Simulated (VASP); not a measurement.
# InAsH2 in VASP: notebook

Runs on InAsH2. Level: PBE+D3(BJ). Tasks: single point.

Everything below comes from runs of VASP 6.6.1. Logs are shortened: lines on timing, memory, paths and dates and some standing lists are left out, and cuts for length are marked.

## (1) The cell of the first run

The cell holds a slab with vacuum, 4 atoms: a = 4.335 Å, b = 4.335 Å, c = 18.670 Å, α = 90.00°, β = 90.00°, γ = 120.00°.

## (2) Single point, PBE+D3(BJ)

File INCAR:

```
SYSTEM = InAsH2
PREC = Accurate ; ENCUT = 400
EDIFF = 1E-6 ; ISMEAR = 0
SIGMA = 0.05 ; LREAL = .FALSE.
LASPH = .TRUE. ; NELM = 120
ALGO = Normal ; ISIF = 2
LWAVE = .FALSE. ; LCHARG = .FALSE.
LDIPOL = .TRUE. ; IDIPOL = 3
DIPOL = 0.5 0.5 0.262 ; GGA = PE
IVDW = 12 ; NBANDS = 18
GGA_COMPAT = .FALSE. ; NELMDL = -8
```

File KPOINTS:

```
regular mesh
0
G
  6 6 1
  0 0 0
```

File POSCAR:

```
InAsH2
1.0
    4.3353547912      0.0000000000      0.0000000000
   -2.1676773956      3.7545273836      0.0000000000
    0.0000000000      0.0000000000     18.6695326066
In As H
1 1 2
Direct
    0.3333333333      0.6666666667      0.2501151317
    0.6666666667      0.3333333333      0.2142528195
   -0.0864981110      0.0000000000      0.2913587995
    0.0864981110      0.0000000000      0.2913587995
```

Potentials or basis: VASP PAW PBE potentials, release 64 (In_d, As, H).

The run is started by

```
> cat potpaw_PBE.64/In_d/POTCAR potpaw_PBE.64/As/POTCAR potpaw_PBE.64/H/POTCAR > POTCAR
> mpirun -np 1 vasp_std > vasp.out
```

OUTCAR:

```text
SYSTEM = InAsH2
   PREC = Accurate
   ENCUT = 400
   EDIFF = 1E-6
   ISMEAR = 0
   LREAL = .FALSE.
   LASPH = .TRUE.
   NELM = 120
   ISIF = 2
   GGA = PE
   IVDW = 12
   NELMDL = -8
 IVDW          = 12

 ion  position               nearest neighbor table
   1  0.333  0.667  0.250-   4 2.32   3 2.32   2 2.59   2 2.59   2 2.59
   2  0.667  0.333  0.214-   1 2.59   1 2.59   1 2.59
   3  0.914  0.000  0.291-   4 0.75   1 2.32
   4  0.086  0.000  0.291-   3 0.75   1 2.32

  LATTYP: Found a hexagonal cell.
 ALAT       =     4.3353547912
 C/A-ratio  =     4.3063448105

  Lattice vectors:

 A1 = (   4.3353547912,   0.0000000000,   0.0000000000)
 A2 = (  -2.1676773956,   3.7545273836,   0.0000000000)
 A3 = (   0.0000000000,   0.0000000000,  18.6695326066)

Analysis of symmetry for initial positions (statically):
=====================================================================
 Subroutine PRICEL returns:
 Original cell was already a primitive cell.

 Routine SETGRP: Setting up the symmetry group for a
 hexagonal supercell.

 Subroutine GETGRP returns: Found  2 space group operations
 (whereof  2 operations were pure point group operations)
 out of a pool of 24 trial point group operations.

The static configuration has the point symmetry C_1h.

Analysis of symmetry for dynamics (positions and initial velocities):
=====================================================================
 Subroutine PRICEL returns:
 Original cell was already a primitive cell.

 Routine SETGRP: Setting up the symmetry group for a
 hexagonal supercell.

 Subroutine GETGRP returns: Found  2 space group operations
 (whereof  2 operations were pure point group operations)
 out of a pool of 24 trial point group operations.

The dynamic configuration has the point symmetry C_1h.

 Subroutine INISYM returns: Found  2 space group operations
 (whereof  2 operations are pure point group operations),
 and found     1 'primitive' translations

----------------------------------------------------------------------------------------

                                     Primitive cell

  volume of cell :     303.8879

  direct lattice vectors                    reciprocal lattice vectors
     4.335354791  0.000000000  0.000000000     0.230661629  0.133172554  0.000000000
    -2.167677396  3.754527384  0.000000000     0.000000000  0.266345108  0.000000000
     0.000000000  0.000000000 18.669532607     0.000000000  0.000000000  0.053563205

  length of vectors
     4.335354791  4.335354791 18.669532607     0.266345108  0.266345108  0.053563205

  position of ions in fractional coordinates (direct lattice)
     0.333333333  0.666666667  0.250115132
     0.666666667  0.333333333  0.214252819
     0.913501889  0.000000000  0.291358800
     0.086498111  0.000000000  0.291358800

  ion indices of the primitive-cell ions
   primitive index   ion index
                 1           1
                 2           2
                 3           3
                 4           4

----------------------------------------------------------------------------------------

 KPOINTS: regular mesh

Automatic generation of k-mesh.
 Grid dimensions read from file:
 generate k-points for:    6    6    1

 Generating k-lattice:

  Cartesian coordinates                     Fractional coordinates (reciprocal lattice)
     0.038443605  0.022195426  0.000000000     0.166666667  0.000000000  0.000000000
     0.000000000  0.044390851  0.000000000     0.000000000  0.166666667  0.000000000
     0.000000000  0.000000000  0.053563205     0.000000000  0.000000000  1.000000000

  Length of vectors
     0.044390851  0.044390851  0.053563205

  Shift w.r.t. Gamma in fractional coordinates (k-lattice)
     0.000000000  0.000000000  0.000000000

 Subroutine IBZKPT returns following result:
 ===========================================

 Found     13 irreducible k-points:

 Following reciprocal coordinates:
            Coordinates               Weight
  0.000000  0.000000  0.000000      1.000000
  0.166667  0.000000  0.000000      4.000000
  0.000000  0.166667  0.000000      2.000000
  0.333333  0.000000  0.000000      4.000000
  0.000000  0.333333  0.000000      2.000000
  0.500000  0.000000  0.000000      2.000000
  0.000000  0.500000  0.000000      1.000000
  0.166667  0.166667  0.000000      4.000000
 -0.333333  0.166667  0.000000      2.000000
  0.333333  0.166667  0.000000      4.000000
 -0.166667  0.500000  0.000000      4.000000
  0.500000  0.333333  0.000000      4.000000
  0.333333  0.333333  0.000000      2.000000
   k-points           NKPTS =     13   k-points in BZ     NKDIM =     13   number of bands    NBANDS=     18
   number of dos      NEDOS =    301   number of ions     NIONS =      4
   total plane-waves  NPLWV =  98784
   dimension x,y,z NGX =    28 NGY =   28 NGZ =  126
   dimension x,y,z NGXF=    56 NGYF=   56 NGZF=  252
   ions per type =               1   1   2
   NGX,Y,Z   is equivalent  to a cutoff of  10.74, 10.74, 11.22 a.u.
   NGXF,Y,Z  is equivalent  to a cutoff of  21.47, 21.47, 22.44 a.u.
 SYSTEM =  InAsH2
   PREC   = accura    normal or accurate (medium, high low for compatibility)
   ISTART =      0    job   : 0-new  1-cont  2-samecut
   ICHARG =      2    charge: 1-file 2-atom 10-const
   ISPIN  =      1    spin polarized calculation?
   LNONCOLLINEAR =      F non collinear calculations
   LSORBIT =      F    spin-orbit coupling
   LASPH  =      T    aspherical Exc in radial PAW
   ENCUT  =  400.0 eV  29.40 Ry    5.42 a.u.   7.07  7.07 30.45*2*pi/ulx,y,z
   NELM   =    120;   NELMIN=  2; NELMDL= -8     # of ELM steps
   EDIFF  = 0.1E-05   stopping-criterion for ELM
   LREAL  =      F    real-space projection
   EDIFFG = 0.1E-04   stopping-criterion for IOM
   NSW    =      0    number of steps for IOM
   IBRION =     -1    ionic relax: 0-MD 1-quasi-New 2-CG
   NFREE  =      0    steps in history (QN), initial steepest desc. (CG)
   ISIF   =      2    stress and relaxation
   ISYM   =      2    0-nonsym 1-usesym 2-fastsym
   POTIM  = 0.5000    time-step for ionic-motion
   TEBEG  =    0.0;   TEEND  =   0.0 temperature during run
   PSTRESS=    0.0 pullay stress
   NELECT =      20.0000    total number of electrons
   NUPDOWN=      -1.0000    fix difference up-down
   EMIN   =  10.00;   EMAX   =-10.00  energy-range for DOS
   EFERMI =   0.00;   METHOD = LEGACY
   ISMEAR =     0;   SIGMA  =   0.05  broadening in eV -4-tet -1-fermi 0-gaus
   EFERMI_NEDOS =   21; number of points for ismear=-14 and -15
   IALGO  =     38    algorithm
   IMIX   =      4    mixing-type and parameters
     AMIX     =   0.40;   BMIX     =  1.00
     AMIX_MAG =   1.60;   BMIX_MAG =  1.00
  volume/ion in A,a.u.               =      75.97       512.68
  Fermi-wavevector in a.u.,A,eV,Ry     =   0.660968  1.249048  5.944094  0.436879
  Thomas-Fermi vector in A             =   1.733581
   LORBIT       =      0    0 simple, 1 ext, 2 COOP (PROOUT), +10 PAW based schemes
   GGA     = PE    functional components
   LHFCALC =     F    Hartree Fock is set to
   AEXX    =    0.0000 exact exchange contribution
   IVDW    =    12    specifies the selected vdW correction
   LEPSILON=     F    determine dielectric tensor
   LRPA    =     F    only Hartree local field effects (RPA)
 non-spin polarized calculation
 Gauss-broadening in eV      SIGMA  =   0.05
  energy-cutoff  :      400.00
  volume of cell :      303.89
 maximum number of plane-waves:      5540
   NGX = 15   NGY = 15   NGZ = 61

 dipolmoment           0.000000      0.000000      0.000008 electrons x Angstroem

 number of electron      19.9999992 magnetization

 dipolmoment           0.000000      0.000000     -0.104485 electrons x Angstroem

 Free energy of the ion-electron system (eV)
  ---------------------------------------------------
  ext. energy  EPLUGINS =         0.00000000
  ---------------------------------------------------
  free energy    TOTEN  =       -12.79440323 eV

  energy without entropy =      -12.79440323  energy(sigma->0) =      -12.79440323

 E-fermi :  -3.0015     XC(G=0):  -2.5046

 val. band max:       -3.2707995218   @ k =   0.0000   0.0000   0.0000
 cond. band min:      -2.1989027222   @ k =   0.0000   0.0000   0.0000
 fundamental gap:      1.0718967996
 Fermi energy:        -3.0014822027

 k-point     1 :       0.0000    0.0000    0.0000
  band No.  band energies     occupation
      1     -17.3195      2.00000
      2     -17.2077      2.00000
      3     -17.1872      2.00000
      4     -17.1023      2.00000
      5     -17.1005      2.00000
      6     -13.9908      2.00000
[... 10 lines left out ...]
     17       2.5227      0.00000
     18       3.4582      0.00000

 k-point     2 :       0.1667    0.0000    0.0000
  band No.  band energies     occupation
      1     -17.3056      2.00000
      2     -17.2188      2.00000
      3     -17.1830      2.00000
      4     -17.1051      2.00000
      5     -17.0947      2.00000
      6     -13.7749      2.00000
[... 10 lines left out ...]
     17       2.7497      0.00000
     18       3.6660      0.00000

 k-point     3 :       0.0000    0.1667    0.0000
  band No.  band energies     occupation
      1     -17.3040      2.00000
      2     -17.2027      2.00000
      3     -17.1988      2.00000
      4     -17.1066      2.00000
      5     -17.0942      2.00000
      6     -13.7742      2.00000
[... 10 lines left out ...]
     17       2.8425      0.00000
     18       3.6944      0.00000

 k-point     4 :       0.3333    0.0000    0.0000
  band No.  band energies     occupation
      1     -17.3199      2.00000
      2     -17.2088      2.00000
      3     -17.1743      2.00000
      4     -17.1120      2.00000
      5     -17.0754      2.00000
      6     -13.1796      2.00000
[... 144 lines left out ...]
      4     -17.1134      2.00000
      5     -17.0742      2.00000
      6     -12.7173      2.00000
[... 10 lines left out ...]
     17       4.1395      0.00000
     18       4.6664      0.00000

 k-point    12 :       0.5000    0.3333    0.0000
  band No.  band energies     occupation
      1     -17.3200      2.00000
      2     -17.2017      2.00000
      3     -17.1790      2.00000
      4     -17.1120      2.00000
      5     -17.0737      2.00000
      6     -12.7191      2.00000
[... 10 lines left out ...]
     17       4.1502      0.00000
     18       4.9126      0.00000

 k-point    13 :       0.3333    0.3333    0.0000
  band No.  band energies     occupation
      1     -17.3015      2.00000
      2     -17.1983      2.00000
      3     -17.1932      2.00000
      4     -17.1096      2.00000
      5     -17.0825      2.00000
      6     -12.4027      2.00000
[... 10 lines left out ...]
     17       4.0797      0.00000
     18       5.0794      0.00000

------------------------ aborting loop because EDIFF is reached ----------------------------------------

 vacuum level on the upper side and lower side of the slab       (xc-potential included)        -0.710         0.400

 Edisp (eV)   -0.39660

 E8    (eV) :    -0.1759

  FORCE on cell =-STRESS in cart. coord.  units (eV):
  Direction    XX          YY          ZZ          XY          YZ          ZX
  --------------------------------------------------------------------------------------
  -------------------------------------------------------------------------------------
  Total       2.66936     2.74966     0.75979     0.00000     0.23240     0.00000
  in kB      14.07356    14.49693     4.00579     0.00000     1.22529     0.00000
  external pressure =       10.86 kB  Pullay stress =        0.00 kB

 VOLUME and BASIS-vectors are now :
 -----------------------------------------------------------------------------
  energy-cutoff  :      400.00
  volume of cell :      303.89
      direct lattice vectors                 reciprocal lattice vectors
     4.335354791  0.000000000  0.000000000     0.230661629  0.133172554  0.000000000
    -2.167677396  3.754527384  0.000000000     0.000000000  0.266345108  0.000000000
     0.000000000  0.000000000 18.669532607     0.000000000  0.000000000  0.053563205

 POSITION                                       TOTAL-FORCE (eV/Angst)
 -----------------------------------------------------------------------------------
     -0.00000      2.50302      4.66953        -0.000000     -0.176653     -0.576647
      2.16768      1.25151      4.00000        -0.000000     -0.066872     -0.316124
      3.96035      0.00000      5.43953        -0.328821      0.121762      0.446386
      0.37500      0.00000      5.43953         0.328821      0.121762      0.446386
 -----------------------------------------------------------------------------------
    total drift:                               -0.000000      0.000014      0.000131

  FREE ENERGIE OF THE ION-ELECTRON SYSTEM (eV)
  ---------------------------------------------------
  free  energy   TOTEN  =       -13.1910026251 eV

  energy  without entropy=      -13.1910026251  energy(sigma->0) =      -13.19100263

 vacuum level on the upper side and lower side of the slab         1.102         2.239
```

It took 76 s on 1 thread of Intel Xeon (Emerald Rapids), shared host; peak memory 0.34 GiB.

What came out:

```yaml
Free_energy: -13.1910 eV
Largest_force: 0.603 eV/Å
Band_gap_on_the_k_mesh: 1.07 eV
Dispersion_energy_per_atom: -0.099 eV
```

Forces on the atoms (eV/Å):
```
In   0.000 -0.177 -0.577
As   0.000 -0.067 -0.316
H   -0.329  0.122  0.446
H    0.329  0.122  0.446
```

Caveat: spin-orbit coupling is left out, which moves the levels of the heavy elements.

## (3) Single point, PBE+D3(BJ)

File INCAR:

```
PREC = Accurate
ENCUT = 400
EDIFF = 1E-6
ISMEAR = 0
SIGMA = 0.05
LREAL = F
LASPH = T
NELM = 120
ALGO = Normal
ISIF = 2
LWAVE = F
LCHARG = F
LDIPOL = T
IDIPOL = 3
DIPOL = 0.5 0.5 0.311
GGA = PE
IVDW = 12
NBANDS = 18
GGA_COMPAT = F
NELMDL = -8
```

File KPOINTS:

```
regular mesh
0
Gamma
  6 6 1
```

POSCAR: that of step 2 with these lines changed.

```diff
@@ -10,3 +10,3 @@
     0.6666666667      0.3333333333      0.2142528195
-   -0.0864981110      0.0000000000      0.2913587995
-    0.0864981110      0.0000000000      0.2913587995
+   -0.1332070910      0.0000000000      0.3893794644
+    0.1332070910      0.0000000000      0.3893794644
```

Potentials or basis: VASP PAW PBE potentials, release 64 (In_d, As, H).

The run is started by

```
> cat potpaw_PBE.64/In_d/POTCAR potpaw_PBE.64/As/POTCAR potpaw_PBE.64/H/POTCAR > POTCAR
> mpirun -np 1 vasp_std > vasp.out
```

It took 97 s on 1 thread of Intel Xeon (Emerald Rapids), shared host; peak memory 0.33 GiB.

It converged, with:

```yaml
Free_energy: -12.7117 eV
Largest_force: 4.457 eV/Å
Band_gap_on_the_k_mesh: 0.85 eV
Dispersion_energy_per_atom: -0.096 eV
```

Forces in eV/Å, atoms in the order of the input:
```
In   0.000  0.004  0.058
As   0.000 -0.039 -0.008
H    4.457  0.018 -0.025
H   -4.457  0.018 -0.025
```

Levels at points of the mesh, in eV from the valence-band top:
```csv
k point,band 7,band 8,band 9,band 10,band 11,band 12,band 13,band 14
"(0.00, 0.00, 0.00)",-4.72,-1.90,0.00,0.00,0.85,4.19,4.21,4.55
"(0.50, 0.00, 0.00)",-5.07,-4.07,-1.24,-0.59,1.41,2.55,3.27,6.70
"(0.00, 0.50, 0.00)",-5.11,-4.16,-1.25,-0.48,1.69,2.87,3.96,5.09
```

Caveat: spin-orbit coupling is left out, which moves the levels of the heavy elements.
